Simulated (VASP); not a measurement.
# Ga4TeO (Cmmm) in VASP: notebook, part 2 of 2

VASP 6.6.1. Earlier steps stand in the parts before.

## Step 5: Single point, PBE

This run uses another cell than the first one, of 22.00 Å³/atom.

File INCAR:

```
PREC = Accurate
ENCUT = 520
EDIFF = 1E-7
ISMEAR = 0
SIGMA = 0.1
LREAL = False
LASPH = True
NELM = 100
ALGO = Normal
ISIF = 2
LWAVE = False
LCHARG = False
GGA = PE
NBANDS = 41
```

File KPOINTS:

```
Automatic mesh
0
Gamma
  8 8 8
```

File POSCAR:

```
Ga4TeO
1.0
    2.8165742505     -5.0820555035      0.0000000000
    2.8165742505      5.0820555035      0.0000000000
    0.0000000000      0.0000000000      4.6109058237
Ga Te O
4 1 1
Direct
    0.3237451883      0.6762548117      0.0000000000
    0.6762548117      0.3237451883      0.0000000000
    0.0000000000      0.5000000000      0.5000000000
    0.5000000000      0.0000000000      0.5000000000
    0.0000000000      0.0000000000      0.5000000000
    0.5000000000      0.5000000000      0.0000000000
```

Potentials or basis: VASP PAW PBE potentials, release 64 (Ga_d, Te, O).

Command:

```bash
$ cat potpaw_PBE.64/Ga_d/POTCAR potpaw_PBE.64/Te/POTCAR potpaw_PBE.64/O/POTCAR > POTCAR
$ mpirun -np 1 vasp_std > vasp.out
```

OUTCAR:

```text
PREC = Accurate
   ENCUT = 520
   EDIFF = 1E-7
   ISMEAR = 0
   LREAL = False
   LASPH = True
   NELM = 100
   ISIF = 2
   GGA = PE

 ion  position               nearest neighbor table
   1  0.324  0.676  0.000-   6 1.79   4 2.80   3 2.80   3 2.80   4 2.80
   2  0.676  0.324  0.000-   6 1.79   4 2.80   3 2.80   3 2.80   4 2.80
   3  0.000  0.500  0.500-   1 2.80   2 2.80   1 2.80   2 2.80   4 2.82   4 2.82   5 2.91   5 2.91

   4  0.500  0.000  0.500-   1 2.80   2 2.80   1 2.80   2 2.80   3 2.82   3 2.82   5 2.91   5 2.91

   5  0.000  0.000  0.500-   3 2.91   4 2.91   3 2.91   4 2.91
   6  0.500  0.500  0.000-   1 1.79   2 1.79

  LATTYP: Found a base centered orthorhombic cell.
 ALAT       =     5.6331485010
 B/A-ratio  =     1.8043392616
 C/A-ratio  =     0.8185308488

  Lattice vectors:

 A1 = (   2.8165742505,  -5.0820555035,   0.0000000000)
 A2 = (   2.8165742505,   5.0820555035,   0.0000000000)
 A3 = (   0.0000000000,   0.0000000000,   4.6109058237)

Analysis of symmetry for initial positions (statically):
=====================================================================
 Subroutine PRICEL returns:
 Original cell was already a primitive cell.

 Routine SETGRP: Setting up the symmetry group for a
 base centered orthorhombic supercell.

 Subroutine GETGRP returns: Found  8 space group operations
 (whereof  8 operations were pure point group operations)
 out of a pool of  8 trial point group operations.

The static configuration has the point symmetry D_2h.

Analysis of symmetry for dynamics (positions and initial velocities):
=====================================================================
 Subroutine PRICEL returns:
 Original cell was already a primitive cell.

 Routine SETGRP: Setting up the symmetry group for a
 base centered orthorhombic supercell.

 Subroutine GETGRP returns: Found  8 space group operations
 (whereof  8 operations were pure point group operations)
 out of a pool of  8 trial point group operations.

The dynamic configuration has the point symmetry D_2h.

 Subroutine INISYM returns: Found  8 space group operations
 (whereof  8 operations are pure point group operations),
 and found     1 'primitive' translations

----------------------------------------------------------------------------------------

                                     Primitive cell

  volume of cell :     132.0009

  direct lattice vectors                    reciprocal lattice vectors
     2.816574250 -5.082055504  0.000000000     0.177520617 -0.098385387  0.000000000
     2.816574250  5.082055504  0.000000000     0.177520617  0.098385387  0.000000000
     0.000000000  0.000000000  4.610905824     0.000000000  0.000000000  0.216877125

  length of vectors
     5.810368203  5.810368203  4.610905824     0.202961213  0.202961213  0.216877125

  position of ions in fractional coordinates (direct lattice)
     0.323745188  0.676254812  0.000000000
     0.676254812  0.323745188  0.000000000
     0.000000000  0.500000000  0.500000000
     0.500000000  0.000000000  0.500000000
     0.000000000  0.000000000  0.500000000
     0.500000000  0.500000000  0.000000000

  ion indices of the primitive-cell ions
[... 36 lines left out ...]
  0.000000  0.000000  0.000000      1.000000
  0.125000 -0.000000  0.000000      4.000000
  0.250000 -0.000000  0.000000      4.000000
  0.375000 -0.000000  0.000000      4.000000
  0.500000 -0.000000  0.000000      2.000000
  0.125000  0.125000  0.000000      2.000000
[... 16 lines left out ...]
  0.125000 -0.000000  0.125000      8.000000
  0.250000 -0.000000  0.125000      8.000000
 [... further k-points ...]
   k-points           NKPTS =    105   k-points in BZ     NKDIM =    105   number of bands    NBANDS=     41
   number of dos      NEDOS =    301   number of ions     NIONS =      6
   total plane-waves  NPLWV =  82944
   dimension x,y,z NGX =    48 NGY =   48 NGZ =   36
   dimension x,y,z NGXF=    96 NGYF=   96 NGZF=   72
   ions per type =               4   1   1
   NGX,Y,Z   is equivalent  to a cutoff of  13.73, 13.73, 12.98 a.u.
   NGXF,Y,Z  is equivalent  to a cutoff of  27.47, 27.47, 25.96 a.u.
 SYSTEM =  unknown system
   PREC   = accura    normal or accurate (medium, high low for compatibility)
   ISTART =      0    job   : 0-new  1-cont  2-samecut
   ICHARG =      2    charge: 1-file 2-atom 10-const
   ISPIN  =      1    spin polarized calculation?
   LNONCOLLINEAR =      F non collinear calculations
   LSORBIT =      F    spin-orbit coupling
   LASPH  =      T    aspherical Exc in radial PAW
   ENCUT  =  520.0 eV  38.22 Ry    6.18 a.u.  10.80 10.80  8.57*2*pi/ulx,y,z
   NELM   =    100;   NELMIN=  2; NELMDL= -5     # of ELM steps
   EDIFF  = 0.1E-06   stopping-criterion for ELM
   LREAL  =      F    real-space projection
   EDIFFG = 0.1E-05   stopping-criterion for IOM
   NSW    =      0    number of steps for IOM
   IBRION =     -1    ionic relax: 0-MD 1-quasi-New 2-CG
   NFREE  =      0    steps in history (QN), initial steepest desc. (CG)
   ISIF   =      2    stress and relaxation
   ISYM   =      2    0-nonsym 1-usesym 2-fastsym
   POTIM  = 0.5000    time-step for ionic-motion
   TEBEG  =    0.0;   TEEND  =   0.0 temperature during run
   PSTRESS=    0.0 pullay stress
   NELECT =      64.0000    total number of electrons
   NUPDOWN=      -1.0000    fix difference up-down
   EMIN   =  10.00;   EMAX   =-10.00  energy-range for DOS
   EFERMI =   0.00;   METHOD = LEGACY
   ISMEAR =     0;   SIGMA  =   0.10  broadening in eV -4-tet -1-fermi 0-gaus
   EFERMI_NEDOS =   21; number of points for ismear=-14 and -15
   IALGO  =     38    algorithm
   IMIX   =      4    mixing-type and parameters
     AMIX     =   0.40;   BMIX     =  1.00
     AMIX_MAG =   1.60;   BMIX_MAG =  1.00
  volume/ion in A,a.u.               =      22.00       148.46
  Fermi-wavevector in a.u.,A,eV,Ry     =   1.286103  2.430383 22.504877  1.654062
  Thomas-Fermi vector in A             =   2.418198
   LORBIT       =      0    0 simple, 1 ext, 2 COOP (PROOUT), +10 PAW based schemes
   GGA     = PE    functional components
   LHFCALC =     F    Hartree Fock is set to
   AEXX    =    0.0000 exact exchange contribution
   IVDW    =     0    specifies the selected vdW correction
   LEPSILON=     F    determine dielectric tensor
   LRPA    =     F    only Hartree local field effects (RPA)
 non-spin polarized calculation
 Gauss-broadening in eV      SIGMA  =   0.10
  energy-cutoff  :      520.00
  volume of cell :      132.00
 maximum number of plane-waves:      3592
 NGX is ok and might be reduce to    48

 number of electron      64.0000025 magnetization

 Free energy of the ion-electron system (eV)
  ---------------------------------------------------
  ext. energy  EPLUGINS =         0.00000000
  ---------------------------------------------------
  free energy    TOTEN  =       -21.35623221 eV

  energy without entropy =      -21.34523303  energy(sigma->0) =      -21.35073262

 E-fermi :   3.7948     XC(G=0):  -9.7136

 val. band max:        3.7623504333   @ k =   0.5000   0.5000   0.2500
 cond. band min:       3.8015301068   @ k =  -0.3750   0.2500   0.3750
 fundamental gap:      0.0391796736
 Fermi energy:         3.7948490042

 k-point     1 :       0.0000    0.0000    0.0000
  band No.  band energies     occupation
      1     -14.6117      2.00000
      2     -11.1747      2.00000
      3     -11.1003      2.00000
      4     -11.0933      2.00000
      5     -11.0365      2.00000
      6     -10.9889      2.00000
[... 1045 lines left out ...]
     40       9.9769      0.00000
     41      10.6899      0.00000

 [... further k-points ...]

------------------------ aborting loop because EDIFF is reached ----------------------------------------

  FORCE on cell =-STRESS in cart. coord.  units (eV):
  Direction    XX          YY          ZZ          XY          YZ          ZX
  --------------------------------------------------------------------------------------
  -------------------------------------------------------------------------------------
  Total        0.0412708      0.0508744      0.0010330      0.0000000      0.0000000      0.0000000
  in kB        0.5009292      0.6174949      0.0125379      0.0000000      0.0000000      0.0000000
  external PRESSURE =       0.3769873 kB  Pullay stress =       0.0000000 kB

 VOLUME and BASIS-vectors are now :
 -----------------------------------------------------------------------------
  energy-cutoff  :      520.00
  volume of cell :      132.00
      direct lattice vectors                 reciprocal lattice vectors
     2.816574250 -5.082055504  0.000000000     0.177520617 -0.098385387  0.000000000
     2.816574250  5.082055504  0.000000000     0.177520617  0.098385387  0.000000000
     0.000000000  0.000000000  4.610905824     0.000000000  0.000000000  0.216877125

 POSITION                                       TOTAL-FORCE (eV/Angst)
 -----------------------------------------------------------------------------------
      2.81657      1.79147      0.00000        -0.000000      0.019853      0.000000
      2.81657     -1.79147      0.00000        -0.000000     -0.019853     -0.000000
      1.40829      2.54103      2.30545        -0.000000     -0.000000      0.000000
      1.40829     -2.54103      2.30545        -0.000000     -0.000000      0.000000
      0.00000      0.00000      2.30545        -0.000000     -0.000000      0.000000
      2.81657      0.00000      0.00000         0.000000     -0.000000      0.000000
 -----------------------------------------------------------------------------------
    total drift:                               -0.000000     -0.000000      0.000000

  FREE ENERGIE OF THE ION-ELECTRON SYSTEM (eV)
  ---------------------------------------------------
  free  energy   TOTEN  =       -21.3562322105 eV

  energy  without entropy=      -21.3452330275  energy(sigma->0) =      -21.35073262
```

OSZICAR:

```text
N       E                     dE             d eps       ncg     rms          rms(c)
DAV:   1     0.582509268176E+03    0.58251E+03   -0.30048E+04  9171   0.251E+03
DAV:   2     0.755545873302E+02   -0.50695E+03   -0.48272E+03  8938   0.613E+02
DAV:   3    -0.175923839020E+02   -0.93147E+02   -0.89250E+02 10124   0.181E+02
DAV:   4    -0.238820831268E+02   -0.62897E+01   -0.62248E+01 11610   0.486E+01
DAV:   5    -0.240382697595E+02   -0.15619E+00   -0.15600E+00 10594   0.716E+00    0.100E+01
DAV:   6    -0.213999917316E+02    0.26383E+01   -0.11810E+01 14278   0.299E+01    0.490E+00
DAV:   7    -0.213641717237E+02    0.35820E-01   -0.18566E+00  9986   0.994E+00    0.266E+00
DAV:   8    -0.213611381860E+02    0.30335E-02   -0.48780E-01 10202   0.644E+00    0.884E-01
DAV:   9    -0.213550273170E+02    0.61109E-02   -0.45915E-02 11910   0.233E+00    0.192E-01
DAV:  10    -0.213559308029E+02   -0.90349E-03   -0.15751E-02 10078   0.845E-01    0.152E-01
DAV:  11    -0.213562280375E+02   -0.29723E-03   -0.18143E-03 12004   0.296E-01    0.876E-02
DAV:  12    -0.213562284844E+02   -0.44695E-06   -0.49026E-04  9433   0.123E-01    0.287E-02
DAV:  13    -0.213562378549E+02   -0.93705E-05   -0.74704E-05 13380   0.756E-02    0.235E-02
DAV:  14    -0.213562317982E+02    0.60567E-05   -0.20706E-05 11331   0.536E-02    0.888E-03
DAV:  15    -0.213562328040E+02   -0.10058E-05   -0.21029E-05 11166   0.229E-02    0.755E-03
DAV:  16    -0.213562322677E+02    0.53628E-06   -0.21981E-06 11114   0.168E-02    0.485E-03
DAV:  17    -0.213562322105E+02    0.57205E-07   -0.38858E-07  8875   0.418E-03
   1 F= -.21356232E+02 E0= -.21350733E+02  d E =-.109992E-01
```

Run time: 9.9 min. Hardware: 1 thread of Intel Xeon Platinum 8259CL at 2.50GHz (Skylake/Cascade Lake), shared host; peak memory 0.61 GiB.

What came out:

| Quantity | Value |
| --- | --- |
| Free energy | -21.3562 eV |
| Pressure | 0.0 GPa |
| Largest force | 0.020 eV/Å |
| Band gap on the k mesh | zero (bands 32 and 33 overlap by 1.60 eV) |

Forces in eV/Å, atoms in the order of the input:
```
Ga   0.000  0.020  0.000
Ga   0.000 -0.020  0.000
Ga   0.000  0.000  0.000
Ga   0.000  0.000  0.000
Te   0.000  0.000  0.000
O    0.000  0.000  0.000
```

Levels at points of the mesh, in eV from the Fermi level:
```csv
k point,band 30,band 31,band 32,band 33,band 34,band 35
"(0.00, 0.00, 0.00)",-1.19,-1.16,-1.03,0.93,3.03,3.29
"(0.50, 0.00, 0.00)",-1.20,0.27,0.33,0.71,1.30,1.58
"(0.50, 0.50, 0.00)",-1.33,-0.22,0.33,1.26,1.32,1.99
"(0.00, 0.00, 0.50)",-2.05,-1.96,-1.41,-0.92,-0.41,3.97
"(0.50, 0.00, 0.50)",-1.48,-0.50,0.35,2.10,2.13,3.17
"(0.50, 0.50, 0.50)",-1.76,-1.17,-0.25,0.31,1.07,2.40
```

Caveat: spin-orbit coupling is left out, which moves the levels of the heavy elements.

## Step 6: Summary

```tsv
task	cell	k mesh	cutoff (eV)	gap on the mesh (eV)	pressure (GPa)	largest force (eV/Å)
single point	a = 5.755, b = 5.755, c = 4.656 Å, angles 90.0, 90.0, 120.9°, 6 atoms, atomic positions A	4 × 4 × 4	520	none	0.1	0.02
single point	a = 5.399, b = 5.399, c = 4.373 Å, angles 90.0, 90.0, 120.0°, 6 atoms, atomic positions B	4 × 4 × 4	520	none	11.6	1.46
relaxation of cell and atoms	relaxed from a = 5.399, b = 5.399, c = 4.373 Å, angles 90.0, 90.0, 120.0°, 6 atoms, atomic positions B	4 × 4 × 4	600	none	0.2	0.03
single point	a = 5.810, b = 5.810, c = 4.611 Å, angles 90.0, 90.0, 122.0°, 6 atoms, atomic positions C	8 × 8 × 8	520	none	0.0	0.02
```

Alike in all rows: level PBE; potentials or basis VASP PAW PBE potentials, release 64 (Ga_d, Te, O); no spin polarisation; smearing gaussian 0.1 eV.

Caveats: spin-orbit coupling is left out, which moves the levels of the heavy elements; the stress differs along the axes, from 3 to 17 GPa (at least some runs); forces of over 1 eV/Å act on the atoms, so gaps and moduli don't describe the material at rest (at least some runs); the volume moved by over 15 % at a fixed basis, so the end points are rough (at least some runs).

Total energies depend on the potentials used, so only differences within one code and one set of settings carry meaning.

The gap in the log of VASP goes by the Fermi energy; the results here count the filled bands.